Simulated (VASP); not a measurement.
# Cr (P6_3/mmc) in VASP: single point with r2SCAN

Aim: the single point of Cr with r2SCAN.

Program: VASP 6.6.1. These are calculated values, not measurements. Logs are shortened: lines on timing, memory, paths and dates and some standing lists are left out, and cuts for length are marked.

**1. The cell of the first run**

It takes space group P6_3/mmc (No. 194, hexagonal). Conventional cell: a = 2.585 Å, b = 2.585 Å, c = 8.183 Å, α = 90.00°, β = 90.00°, γ = 120.00°. Within 2.8 Å of Cr (site symmetry 3m) lie 10 Cr at 2.09 to 2.59 Å.

This isn't the form of Cr at room conditions, which is bcc.

**2. Single point, r2SCAN**

Input file POSCAR:

```
Cr
1.0
    2.5852652528      0.0000000000      0.0000000000
   -1.2926326264      2.2389053844      0.0000000000
    0.0000000000      0.0000000000      8.1825857152
Cr
4
Direct
    0.3333333333      0.6666666667      0.3774188450
    0.6666666667      0.3333333333      0.8774188450
    0.6666666667      0.3333333333      0.6225811550
    0.3333333333      0.6666666667      0.1225811550
```

Input file INCAR.step1:

```
PREC = Accurate ; ENCUT = 770
ISMEAR = 0 ; SIGMA = 0.1
LREAL = False ; LASPH = True
NELM = 120 ; NBANDS = 36
GGA = PE ; ALGO = Normal
EDIFF = 1E-5 ; LWAVE = True
LCHARG = False ; GGA_COMPAT = False
```

Input file INCAR.step2:

```
PREC = Accurate ; ENCUT = 770
EDIFF = 1E-6 ; ISMEAR = 0
SIGMA = 0.1 ; LREAL = False
LASPH = True ; NELM = 120
ALGO = Normal ; ISIF = 2
LWAVE = False ; LCHARG = True
METAGGA = R2SCAN ; LMIXTAU = True
LELF = True ; LVHAR = True
NBANDS = 36 ; ISTART = 1
GGA_COMPAT = False
```

Input file KPOINTS:

```
Automatic mesh
0
Gamma
  9 9 2
```

Potentials or basis: VASP PAW PBE potentials, release 64 (Cr_sv).

Started as:

```bash
> cat potpaw_PBE.64/Cr_sv/POTCAR > POTCAR
> cp INCAR.step1 INCAR
> mpirun -np 1 vasp_std > vasp.out
> cp INCAR.step2 INCAR
> mpirun -np 1 vasp_std > vasp.out
```

OUTCAR:

```text
PREC = Accurate
   ENCUT = 770
   EDIFF = 1E-6
   ISMEAR = 0
   LREAL = False
   LASPH = True
   NELM = 120
   ISIF = 2
   METAGGA = R2SCAN
   ISTART = 1

 ion  position               nearest neighbor table
   1  0.333  0.667  0.377-   4 2.09   3 2.50   3 2.50   3 2.50
   2  0.667  0.333  0.877-   3 2.09   4 2.50   4 2.50   4 2.50
   3  0.667  0.333  0.623-   2 2.09   1 2.50   1 2.50   1 2.50
   4  0.333  0.667  0.123-   1 2.09   2 2.50   2 2.50   2 2.50

  LATTYP: Found a hexagonal cell.
 ALAT       =     2.5852652528
 C/A-ratio  =     3.1650855580

  Lattice vectors:

 A1 = (   2.5852652528,   0.0000000000,   0.0000000000)
 A2 = (  -1.2926326264,   2.2389053844,   0.0000000000)
 A3 = (   0.0000000000,   0.0000000000,   8.1825857152)

Analysis of symmetry for initial positions (statically):
=====================================================================
 Subroutine PRICEL returns:
 Original cell was already a primitive cell.

 Routine SETGRP: Setting up the symmetry group for a
 hexagonal supercell.

 Subroutine GETGRP returns: Found 24 space group operations
 (whereof 12 operations were pure point group operations)
 out of a pool of 24 trial point group operations.

The static configuration has the point symmetry D_3d.
 The point group associated with its full space group is D_6h.

Analysis of symmetry for dynamics (positions and initial velocities):
=====================================================================
 Subroutine PRICEL returns:
 Original cell was already a primitive cell.

 Routine SETGRP: Setting up the symmetry group for a
 hexagonal supercell.

 Subroutine GETGRP returns: Found 24 space group operations
 (whereof 12 operations were pure point group operations)
 out of a pool of 24 trial point group operations.

The dynamic configuration has the point symmetry D_3d.
 The point group associated with its full space group is D_6h.

 Subroutine INISYM returns: Found 24 space group operations
 (whereof 12 operations are pure point group operations),
 and found     1 'primitive' translations

----------------------------------------------------------------------------------------

                                     Primitive cell

  volume of cell :      47.3622

  direct lattice vectors                    reciprocal lattice vectors
     2.585265253  0.000000000  0.000000000     0.386807504  0.223323417  0.000000000
    -1.292632626  2.238905384  0.000000000     0.000000000  0.446646833  0.000000000
     0.000000000  0.000000000  8.182585715     0.000000000  0.000000000  0.122210758

  length of vectors
     2.585265253  2.585265253  8.182585715     0.446646833  0.446646833  0.122210758

  position of ions in fractional coordinates (direct lattice)
     0.333333333  0.666666667  0.377418845
     0.666666667  0.333333333  0.877418845
     0.666666667  0.333333333  0.622581155
     0.333333333  0.666666667  0.122581155

  ion indices of the primitive-cell ions
   primitive index   ion index
                 1           1
                 2           2
                 3           3
                 4           4

----------------------------------------------------------------------------------------

 KPOINTS: Automatic mesh

Automatic generation of k-mesh.
 Grid dimensions read from file:
 generate k-points for:    9    9    2

 Generating k-lattice:

  Cartesian coordinates                     Fractional coordinates (reciprocal lattice)
     0.042978612  0.024813713  0.000000000     0.111111111  0.000000000  0.000000000
     0.000000000  0.049627426  0.000000000     0.000000000  0.111111111  0.000000000
     0.000000000  0.000000000  0.061105379     0.000000000  0.000000000  0.500000000

  Length of vectors
     0.049627426  0.049627426  0.061105379

  Shift w.r.t. Gamma in fractional coordinates (k-lattice)
     0.000000000  0.000000000  0.000000000

 Subroutine IBZKPT returns following result:
 ===========================================

 Found     24 irreducible k-points:

 Following reciprocal coordinates:
            Coordinates               Weight
  0.000000  0.000000  0.000000      1.000000
  0.111111  0.000000  0.000000      6.000000
  0.222222  0.000000  0.000000      6.000000
  0.333333  0.000000  0.000000      6.000000
  0.444444  0.000000  0.000000      6.000000
  0.111111  0.111111  0.000000      6.000000
[... 16 lines left out ...]
  0.333333  0.222222  0.500000     12.000000
  0.333333  0.333333  0.500000      2.000000
   k-points           NKPTS =     24   k-points in BZ     NKDIM =     24   number of bands    NBANDS=     36
   number of dos      NEDOS =    301   number of ions     NIONS =      4
   total plane-waves  NPLWV =  46080
   dimension x,y,z NGX =    24 NGY =   24 NGZ =   80
   dimension x,y,z NGXF=    48 NGYF=   48 NGZF=  160
   ions per type =               4
   NGX,Y,Z   is equivalent  to a cutoff of  15.43, 15.43, 16.25 a.u.
   NGXF,Y,Z  is equivalent  to a cutoff of  30.87, 30.87, 32.51 a.u.
 SYSTEM =  unknown system
   PREC   = accura    normal or accurate (medium, high low for compatibility)
   ISTART =      1    job   : 0-new  1-cont  2-samecut
   ICHARG =      0    charge: 1-file 2-atom 10-const
   ISPIN  =      1    spin polarized calculation?
   LNONCOLLINEAR =      F non collinear calculations
   LSORBIT =      F    spin-orbit coupling
   LASPH  =      T    aspherical Exc in radial PAW
   ENCUT  =  770.0 eV  56.59 Ry    7.52 a.u.   5.85  5.85 18.51*2*pi/ulx,y,z
   NELM   =    120;   NELMIN=  2; NELMDL=  0     # of ELM steps
   EDIFF  = 0.1E-05   stopping-criterion for ELM
   LREAL  =      F    real-space projection
[... 7 lines left out ...]
   TEBEG  =    0.0;   TEEND  =   0.0 temperature during run
   PSTRESS=    0.0 pullay stress
   NELECT =      56.0000    total number of electrons
   NUPDOWN=      -1.0000    fix difference up-down
   EMIN   =  10.00;   EMAX   =-10.00  energy-range for DOS
   EFERMI =   0.00;   METHOD = LEGACY
   ISMEAR =     0;   SIGMA  =   0.10  broadening in eV -4-tet -1-fermi 0-gaus
   EFERMI_NEDOS =   21; number of points for ismear=-14 and -15
   IALGO  =     38    algorithm
   IMIX   =      4    mixing-type and parameters
     AMIX     =   0.40;   BMIX     =  1.00
     AMIX_MAG =   1.60;   BMIX_MAG =  1.00
  volume/ion in A,a.u.               =      11.84        79.90
  Fermi-wavevector in a.u.,A,eV,Ry     =   1.731119  3.271341 40.773593  2.996775
  Thomas-Fermi vector in A             =   2.805546
   LORBIT       =      0    0 simple, 1 ext, 2 COOP (PROOUT), +10 PAW based schemes
   METAGGA = R2SCAN    functional components
   LHFCALC =     F    Hartree Fock is set to
   AEXX    =    0.0000 exact exchange contribution
   IVDW    =     0    specifies the selected vdW correction
   LEPSILON=     F    determine dielectric tensor
   LRPA    =     F    only Hartree local field effects (RPA)
 non-spin polarized calculation
 Gauss-broadening in eV      SIGMA  =   0.10
  energy-cutoff  :      770.00
  volume of cell :       47.36
 maximum number of plane-waves:      2322
 NGX is ok and might be reduce to    24
   NGX = 11   NGY = 11   NGZ = 37

 number of electron      55.9999968 magnetization

 Free energy of the ion-electron system (eV)
  ---------------------------------------------------
  ext. energy  EPLUGINS =         0.00000000
  ---------------------------------------------------
  free energy    TOTEN  =       -56.51410970 eV

  energy without entropy =      -56.48763859  energy(sigma->0) =      -56.50087414

 E-fermi :  13.5652     XC(G=0): -14.6672

 val. band max:       13.5437633256   @ k =   0.2222   0.0000   0.5000
 cond. band min:      13.5895606868   @ k =   0.1111   0.0000   0.0000
 fundamental gap:      0.0457973612
 Fermi energy:        13.5652284621

 k-point     1 :       0.0000    0.0000    0.0000
  band No.  band energies     occupation
      1     -61.0454      2.00000
      2     -60.9303      2.00000
      3     -60.7795      2.00000
      4     -60.6593      2.00000
      5     -32.0036      2.00000
      6     -31.4934      2.00000
[... 28 lines left out ...]
     35      14.4802      0.00000
     36      14.4802      0.00000

 k-point     2 :       0.1111    0.0000    0.0000
  band No.  band energies     occupation
      1     -61.0294      2.00000
      2     -60.9204      2.00000
      3     -60.7641      2.00000
      4     -60.6503      2.00000
      5     -31.9783      2.00000
      6     -31.4988      2.00000
[... 28 lines left out ...]
     35      14.5404      0.00000
     36      15.3885      0.00000

 k-point     3 :       0.2222    0.0000    0.0000
  band No.  band energies     occupation
      1     -60.9876      2.00000
      2     -60.8960      2.00000
      3     -60.7240      2.00000
      4     -60.6284      2.00000
      5     -31.9121      2.00000
      6     -31.5208      2.00000
[... 28 lines left out ...]
     35      14.7144      0.00000
     36      15.0951      0.00000

 k-point     4 :       0.3333    0.0000    0.0000
  band No.  band energies     occupation
      1     -60.9371      2.00000
      2     -60.8709      2.00000
      3     -60.6753      2.00000
      4     -60.6062      2.00000
      5     -31.8313      2.00000
      6     -31.5699      2.00000
[... 28 lines left out ...]
     35      15.3307      0.00000
     36      15.5402      0.00000

 k-point     5 :       0.4444    0.0000    0.0000
  band No.  band energies     occupation
      1     -60.9002      2.00000
      2     -60.8582      2.00000
      3     -60.6394      2.00000
      4     -60.5956      2.00000
      5     -31.7725      2.00000
      6     -31.6288      2.00000
[... 655 lines left out ...]
 k-point    22 :       0.2222    0.2222    0.5000
  band No.  band energies     occupation
      1     -60.8900      2.00000
      2     -60.8900      2.00000
      3     -60.6225      2.00000
      4     -60.6225      2.00000
      5     -31.6851      2.00000
      6     -31.6851      2.00000
[... 28 lines left out ...]
     35      16.1995      0.00000
     36      16.1995      0.00000

 k-point    23 :       0.3333    0.2222    0.5000
  band No.  band energies     occupation
      1     -60.8690      2.00000
      2     -60.8690      2.00000
      3     -60.6066      2.00000
      4     -60.6066      2.00000
      5     -31.6649      2.00000
      6     -31.6649      2.00000
[... 28 lines left out ...]
     35      16.4957      0.00000
     36      16.4957      0.00000

 k-point    24 :       0.3333    0.3333    0.5000
  band No.  band energies     occupation
      1     -60.8617      2.00000
      2     -60.8617      2.00000
      3     -60.6011      2.00000
      4     -60.6011      2.00000
      5     -31.6552      2.00000
      6     -31.6552      2.00000
[... 28 lines left out ...]
     35      16.4701      0.00000
     36      16.4701      0.00000

------------------------ aborting loop because EDIFF is reached ----------------------------------------

  FORCE on cell =-STRESS in cart. coord.  units (eV):
  Direction    XX          YY          ZZ          XY          YZ          ZX
  --------------------------------------------------------------------------------------
  -------------------------------------------------------------------------------------
  Total       -0.1949004     -0.1949004     -0.1360251      0.0000000      0.0000000      0.0000000
  in kB       -6.5931335     -6.5931335     -4.6014865      0.0000000      0.0000000      0.0000000
  external PRESSURE =      -5.9292511 kB  Pullay stress =       0.0000000 kB

 VOLUME and BASIS-vectors are now :
 -----------------------------------------------------------------------------
  energy-cutoff  :      770.00
  volume of cell :       47.36
      direct lattice vectors                 reciprocal lattice vectors
     2.585265253  0.000000000  0.000000000     0.386807504  0.223323417  0.000000000
    -1.292632626  2.238905384  0.000000000     0.000000000  0.446646833  0.000000000
     0.000000000  0.000000000  8.182585715     0.000000000  0.000000000  0.122210758

 POSITION                                       TOTAL-FORCE (eV/Angst)
 -----------------------------------------------------------------------------------
     -0.00000      1.49260      3.08826        -0.000000      0.000000      0.055544
      1.29263      0.74630      7.17955        -0.000000     -0.000000      0.055544
      1.29263      0.74630      5.09432         0.000000     -0.000000     -0.055544
     -0.00000      1.49260      1.00303        -0.000000      0.000000     -0.055544
 -----------------------------------------------------------------------------------
    total drift:                                0.000000     -0.000000      0.000000

  FREE ENERGIE OF THE ION-ELECTRON SYSTEM (eV)
  ---------------------------------------------------
  free  energy   TOTEN  =       -56.5141096962 eV

  energy  without entropy=      -56.4876385867  energy(sigma->0) =      -56.50087414
```

Run time: 1.9 min. Hardware: 1 thread of Intel Xeon 6975P-C (Granite Rapids), shared host; peak memory 0.23 GiB.

Results:

| Property | Result |
| --- | --- |
| Free energy | -56.5141 eV |
| Pressure | -0.6 GPa |
| Largest force | 0.056 eV/Å |
| Band gap on the k mesh | zero (bands 28 and 29 overlap by 0.86 eV) |

Forces on the atoms (eV/Å):
```
Cr   0.000  0.000  0.056
Cr   0.000  0.000  0.056
Cr   0.000  0.000 -0.056
Cr   0.000  0.000 -0.056
```

Caveat: the k points lie up to 0.38 Å⁻¹ apart, too coarse for converged energies and pressures of a metal; the PAW data sets were made with another functional, which shifts forces and pressure a little; the run has no spin polarisation.

The gap in the log of VASP goes by the Fermi energy; the results here count the filled bands.